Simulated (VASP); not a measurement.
# PrW2I2 (P6mm) in VASP: single point with PBE

Aim: the single point of PrW2I2 with PBE.

All numbers are computed with VASP 6.6.1; they aren't measurements. Logs are shortened: lines on timing, memory, paths and dates and some standing lists are left out, and cuts for length are marked.

## 1. The cell of the first run

It takes space group P6mm (No. 183, hexagonal). The conventional cell has a = 5.259 Å, b = 5.259 Å, c = 5.567 Å, α = 90.00°, β = 90.00°, γ = 120.00°. Pr (site symmetry 6mm) has 6 I at 3.28 Å and 6 W at 3.41 Å within 4.3 Å. Within 3.6 Å of W (site symmetry 3m) lie 2 I at 2.75 to 2.81 Å and 3 W at 3.04 Å and 3 Pr at 3.41 Å. I (site symmetry 3m) has 2 W at 2.75 to 2.81 Å and 3 I at 3.04 Å and 3 Pr at 3.28 Å within 3.6 Å.

The cell was built from a structure type or drawn by symmetry, and may not be a known phase.

## 2. Single point, PBE

INCAR

```
SYSTEM = PrW2I2
  PREC = Accurate
  ENCUT = 500
  EDIFF = 1E-6
  ISMEAR = 0
  SIGMA = 0.2
  LREAL = .FALSE.
  LASPH = .TRUE.
  NELM = 200
  ALGO = Normal
  ISIF = 2
  LWAVE = .FALSE.
  LCHARG = .FALSE.
  GGA = PE
  NBANDS = 34
  GGA_COMPAT = .FALSE.
  LMAXMIX = 6
```

KPOINTS

```
Automatic mesh
0
G
  3 3 3
  0 0 0
```

POSCAR

```
PrW2I2
1.0
    5.2587249590     -0.0000000025      0.0000000000
   -2.6293624773      4.5541894072      0.0000000000
    0.0000000000      0.0000000000      5.5673531047
Pr W I
1 2 2
Direct
    0.0000000000      0.0000000000      0.4399485985
    0.3333333333      0.6666666667      0.7206546911
    0.6666666667      0.3333333333      0.7206546911
    0.3333333333      0.6666666667      0.2154216496
    0.6666666667      0.3333333333      0.2154216496
```

Potentials or basis: VASP PAW PBE potentials, release 64 (Pr_3, W_sv, I), 4f in core.

Command:

```bash
$ cat potpaw_PBE.64/Pr_3/POTCAR potpaw_PBE.64/W_sv/POTCAR potpaw_PBE.64/I/POTCAR > POTCAR
$ mpirun -np 1 vasp_std > vasp.out
```

OUTCAR:

```text
SYSTEM = PrW2I2
   PREC = Accurate
   ENCUT = 500
   EDIFF = 1E-6
   ISMEAR = 0
   LREAL = .FALSE.
   LASPH = .TRUE.
   NELM = 200
   ISIF = 2
   GGA = PE

 ion  position               nearest neighbor table
   1  0.000  0.000  0.440-   4 3.28   5 3.28   4 3.28   5 3.28   5 3.28   4 3.28   2 3.41   3 3.41
                             2 3.41   3 3.41   2 3.41   3 3.41
   2  0.333  0.667  0.721-   4 2.75   4 2.81   3 3.04   3 3.04   3 3.04   1 3.41   1 3.41   1 3.41

   3  0.667  0.333  0.721-   5 2.75   5 2.81   2 3.04   2 3.04   2 3.04   1 3.41   1 3.41   1 3.41

   4  0.333  0.667  0.215-   2 2.75   2 2.81   5 3.04   5 3.04   5 3.04   1 3.28   1 3.28   1 3.28

   5  0.667  0.333  0.215-   3 2.75   3 2.81   4 3.04   4 3.04   4 3.04   1 3.28   1 3.28   1 3.28

  LATTYP: Found a hexagonal cell.
 ALAT       =     5.2587249590
 C/A-ratio  =     1.0586887788

  Lattice vectors:

 A1 = (   5.2587249590,  -0.0000000025,   0.0000000000)
 A2 = (  -2.6293624773,   4.5541894072,   0.0000000000)
 A3 = (   0.0000000000,   0.0000000000,   5.5673531047)

Analysis of symmetry for initial positions (statically):
=====================================================================
 Subroutine PRICEL returns:
 Original cell was already a primitive cell.

 Routine SETGRP: Setting up the symmetry group for a
 hexagonal supercell.

 Subroutine GETGRP returns: Found 12 space group operations
 (whereof 12 operations were pure point group operations)
 out of a pool of 24 trial point group operations.

The static configuration has the point symmetry C_6v.

Analysis of symmetry for dynamics (positions and initial velocities):
=====================================================================
 Subroutine PRICEL returns:
 Original cell was already a primitive cell.

 Routine SETGRP: Setting up the symmetry group for a
 hexagonal supercell.

 Subroutine GETGRP returns: Found 12 space group operations
 (whereof 12 operations were pure point group operations)
 out of a pool of 24 trial point group operations.

The dynamic configuration has the point symmetry C_6v.

 Subroutine INISYM returns: Found 12 space group operations
 (whereof 12 operations are pure point group operations),
 and found     1 'primitive' translations

----------------------------------------------------------------------------------------

                                     Primitive cell

  volume of cell :     133.3338

  direct lattice vectors                    reciprocal lattice vectors
     5.258724959 -0.000000003  0.000000000     0.190160164  0.109789022  0.000000000
    -2.629362477  4.554189407  0.000000000     0.000000000  0.219578044  0.000000000
     0.000000000  0.000000000  5.567353105     0.000000000  0.000000000  0.179618569

  length of vectors
     5.258724959  5.258724959  5.567353105     0.219578044  0.219578044  0.179618569

  position of ions in fractional coordinates (direct lattice)
     0.000000000  0.000000000  0.439948599
     0.333333333  0.666666667  0.720654691
     0.666666667  0.333333333  0.720654691
     0.333333333  0.666666667  0.215421650
     0.666666667  0.333333333  0.215421650

  ion indices of the primitive-cell ions
   primitive index   ion index
                 1           1
                 2           2
                 3           3
                 4           4
                 5           5

----------------------------------------------------------------------------------------

 KPOINTS: Automatic mesh

Automatic generation of k-mesh.
 Grid dimensions read from file:
 generate k-points for:    3    3    3

 Generating k-lattice:

  Cartesian coordinates                     Fractional coordinates (reciprocal lattice)
     0.063386721  0.036596341  0.000000000     0.333333333 -0.000000000  0.000000000
     0.000000000  0.073192681  0.000000000    -0.000000000  0.333333333  0.000000000
     0.000000000  0.000000000  0.059872856     0.000000000  0.000000000  0.333333333

  Length of vectors
     0.073192681  0.073192681  0.059872856

  Shift w.r.t. Gamma in fractional coordinates (k-lattice)
     0.000000000  0.000000000  0.000000000

 Subroutine IBZKPT returns following result:
 ===========================================

 Found      6 irreducible k-points:

 Following reciprocal coordinates:
            Coordinates               Weight
  0.000000  0.000000  0.000000      1.000000
  0.333333 -0.000000  0.000000      6.000000
  0.333333  0.333333  0.000000      2.000000
  0.000000  0.000000  0.333333      2.000000
  0.333333 -0.000000  0.333333     12.000000
  0.333333  0.333333  0.333333      4.000000
   k-points           NKPTS =      6   k-points in BZ     NKDIM =      6   number of bands    NBANDS=     34
   number of dos      NEDOS =    301   number of ions     NIONS =      5
   total plane-waves  NPLWV =  67200
   dimension x,y,z NGX =    40 NGY =   40 NGZ =   42
   dimension x,y,z NGXF=    80 NGYF=   80 NGZF=   84
   ions per type =               1   2   2
   NGX,Y,Z   is equivalent  to a cutoff of  12.65, 12.65, 12.54 a.u.
   NGXF,Y,Z  is equivalent  to a cutoff of  25.29, 25.29, 25.08 a.u.
 SYSTEM =  PrW2I2
   PREC   = accura    normal or accurate (medium, high low for compatibility)
   ISTART =      0    job   : 0-new  1-cont  2-samecut
   ICHARG =      2    charge: 1-file 2-atom 10-const
   ISPIN  =      1    spin polarized calculation?
   LNONCOLLINEAR =      F non collinear calculations
   LSORBIT =      F    spin-orbit coupling
   LASPH  =      T    aspherical Exc in radial PAW
   ENCUT  =  500.0 eV  36.75 Ry    6.06 a.u.   9.59  9.59 10.15*2*pi/ulx,y,z
   NELM   =    200;   NELMIN=  2; NELMDL= -5     # of ELM steps
   EDIFF  = 0.1E-05   stopping-criterion for ELM
   LREAL  =      F    real-space projection
   EDIFFG = 0.1E-04   stopping-criterion for IOM
   NSW    =      0    number of steps for IOM
   IBRION =     -1    ionic relax: 0-MD 1-quasi-New 2-CG
   NFREE  =      0    steps in history (QN), initial steepest desc. (CG)
   ISIF   =      2    stress and relaxation
   ISYM   =      2    0-nonsym 1-usesym 2-fastsym
   POTIM  = 0.5000    time-step for ionic-motion
   TEBEG  =    0.0;   TEEND  =   0.0 temperature during run
   PSTRESS=    0.0 pullay stress
   NELECT =      53.0000    total number of electrons
   NUPDOWN=      -1.0000    fix difference up-down
   EMIN   =  10.00;   EMAX   =-10.00  energy-range for DOS
   EFERMI =   0.00;   METHOD = LEGACY
   ISMEAR =     0;   SIGMA  =   0.20  broadening in eV -4-tet -1-fermi 0-gaus
   EFERMI_NEDOS =   21; number of points for ismear=-14 and -15
   IALGO  =     38    algorithm
   IMIX   =      4    mixing-type and parameters
     AMIX     =   0.40;   BMIX     =  1.00
     AMIX_MAG =   1.60;   BMIX_MAG =  1.00
  volume/ion in A,a.u.               =      26.67       179.96
  Fermi-wavevector in a.u.,A,eV,Ry     =   1.203705  2.274672 19.713555  1.448905
  Thomas-Fermi vector in A             =   2.339451
   LORBIT       =      0    0 simple, 1 ext, 2 COOP (PROOUT), +10 PAW based schemes
   GGA     = PE    functional components
   LHFCALC =     F    Hartree Fock is set to
   AEXX    =    0.0000 exact exchange contribution
   IVDW    =     0    specifies the selected vdW correction
   LEPSILON=     F    determine dielectric tensor
   LRPA    =     F    only Hartree local field effects (RPA)
 non-spin polarized calculation
 Gauss-broadening in eV      SIGMA  =   0.20
  energy-cutoff  :      500.00
  volume of cell :      133.33
 maximum number of plane-waves:      3410
 NGX is ok and might be reduce to    40
   NGX = 19   NGY = 19   NGZ = 21

 number of electron      53.0000006 magnetization

 Free energy of the ion-electron system (eV)
  ---------------------------------------------------
  ext. energy  EPLUGINS =         0.00000000
  ---------------------------------------------------
  free energy    TOTEN  =       -28.43164315 eV

  energy without entropy =      -28.37084983  energy(sigma->0) =      -28.40124649

 E-fermi :   7.1839     XC(G=0): -10.4866

 val. band max:        6.9381018929   @ k =   0.0000   0.0000   0.0000
 cond. band min:       7.1993027910   @ k =   0.3333   0.3333   0.0000
 fundamental gap:      0.2612008981
 Fermi energy:         7.1839313797

 k-point     1 :       0.0000    0.0000    0.0000
  band No.  band energies     occupation
      1     -66.8686      2.00000
      2     -66.8468      2.00000
      3     -31.2803      2.00000
      4     -31.2325      2.00000
      5     -30.9961      2.00000
      6     -30.9961      2.00000
[... 26 lines left out ...]
     33      10.3945      0.00000
     34      10.3945      0.00000

 k-point     2 :       0.3333   -0.0000    0.0000
  band No.  band energies     occupation
      1     -66.8640      2.00000
      2     -66.8514      2.00000
      3     -31.2698      2.00000
      4     -31.2425      2.00000
      5     -31.0078      2.00000
      6     -30.9612      2.00000
[... 26 lines left out ...]
     33       9.5207      0.00000
     34       9.5534      0.00000

 k-point     3 :       0.3333    0.3333    0.0000
  band No.  band energies     occupation
      1     -66.8577      2.00000
      2     -66.8577      2.00000
      3     -31.2560      2.00000
      4     -31.2560      2.00000
      5     -31.0214      2.00000
      6     -30.8925      2.00000
[... 26 lines left out ...]
     33       9.8151      0.00000
     34      10.0858      0.00000

 k-point     4 :       0.0000    0.0000    0.3333
  band No.  band energies     occupation
      1     -66.8686      2.00000
      2     -66.8469      2.00000
      3     -31.2801      2.00000
      4     -31.2320      2.00000
      5     -30.9960      2.00000
      6     -30.9960      2.00000
[... 26 lines left out ...]
     33       9.9573      0.00000
     34      10.5029      0.00000

 k-point     5 :       0.3333   -0.0000    0.3333
  band No.  band energies     occupation
      1     -66.8640      2.00000
      2     -66.8514      2.00000
      3     -31.2694      2.00000
      4     -31.2420      2.00000
      5     -31.0078      2.00000
      6     -30.9611      2.00000
[... 26 lines left out ...]
     33       9.6027      0.00000
     34      10.3445      0.00000

 k-point     6 :       0.3333    0.3333    0.3333
  band No.  band energies     occupation
      1     -66.8577      2.00000
      2     -66.8577      2.00000
      3     -31.2555      2.00000
      4     -31.2555      2.00000
      5     -31.0213      2.00000
      6     -30.8925      2.00000
[... 26 lines left out ...]
     33       9.6441      0.00000
     34      10.0162      0.00000

------------------------ aborting loop because EDIFF is reached ----------------------------------------

  FORCE on cell =-STRESS in cart. coord.  units (eV):
  Direction    XX          YY          ZZ          XY          YZ          ZX
  --------------------------------------------------------------------------------------
  -------------------------------------------------------------------------------------
  Total        0.0482110      0.0482110     -0.0099918      0.0000000      0.0000000      0.0000000
  in kB        0.5793175      0.5793175     -0.1200648      0.0000000      0.0000000      0.0000000
  external PRESSURE =       0.3461901 kB  Pullay stress =       0.0000000 kB

 VOLUME and BASIS-vectors are now :
 -----------------------------------------------------------------------------
  energy-cutoff  :      500.00
  volume of cell :      133.33
      direct lattice vectors                 reciprocal lattice vectors
     5.258724959 -0.000000003  0.000000000     0.190160164  0.109789022  0.000000000
    -2.629362477  4.554189407  0.000000000     0.000000000  0.219578044  0.000000000
     0.000000000  0.000000000  5.567353105     0.000000000  0.000000000  0.179618569

 POSITION                                       TOTAL-FORCE (eV/Angst)
 -----------------------------------------------------------------------------------
      0.00000      0.00000      2.44935        -0.000000      0.000000     -0.003525
      0.00000      3.03613      4.01214         0.000000     -0.000000      0.000656
      2.62936      1.51806      4.01214        -0.000000     -0.000000      0.000656
      0.00000      3.03613      1.19933        -0.000000      0.000000      0.001106
      2.62936      1.51806      1.19933         0.000000      0.000000      0.001106
 -----------------------------------------------------------------------------------
    total drift:                                0.000000      0.000000     -0.000806

  FREE ENERGIE OF THE ION-ELECTRON SYSTEM (eV)
  ---------------------------------------------------
  free  energy   TOTEN  =       -28.4316431483 eV

  energy  without entropy=      -28.3708498334  energy(sigma->0) =      -28.40124649
```

It took 19 s on 1 thread of AMD EPYC 9R45 (Zen 5), shared host; peak memory 0.22 GiB.

What came out:

| Item | Value |
| --- | --- |
| Free energy | -28.4316 eV |
| Pressure | 0.0 GPa |
| Largest force | 0.004 eV/Å |
| Band gap on the k mesh | zero (an odd number of electrons rules out a gap without spin polarisation) |

Forces on the atoms (eV/Å):
```
Pr   0.000  0.000 -0.004
W    0.000  0.000  0.001
W    0.000  0.000  0.001
I    0.000  0.000  0.001
I    0.000  0.000  0.001
```

Caveat: the k points lie up to 0.46 Å⁻¹ apart, too coarse for converged energies and pressures of a metal; spin-orbit coupling is left out, which moves the levels of the heavy elements; the 4f electrons are frozen in the core, so they carry no moment and show no levels; an odd number of electrons without spin polarisation forces a metal; a magnetic or distorted state may lie lower; the run has no spin polarisation. Spin polarisation is off, so any magnetic state and its effect on volume and gap are missing.
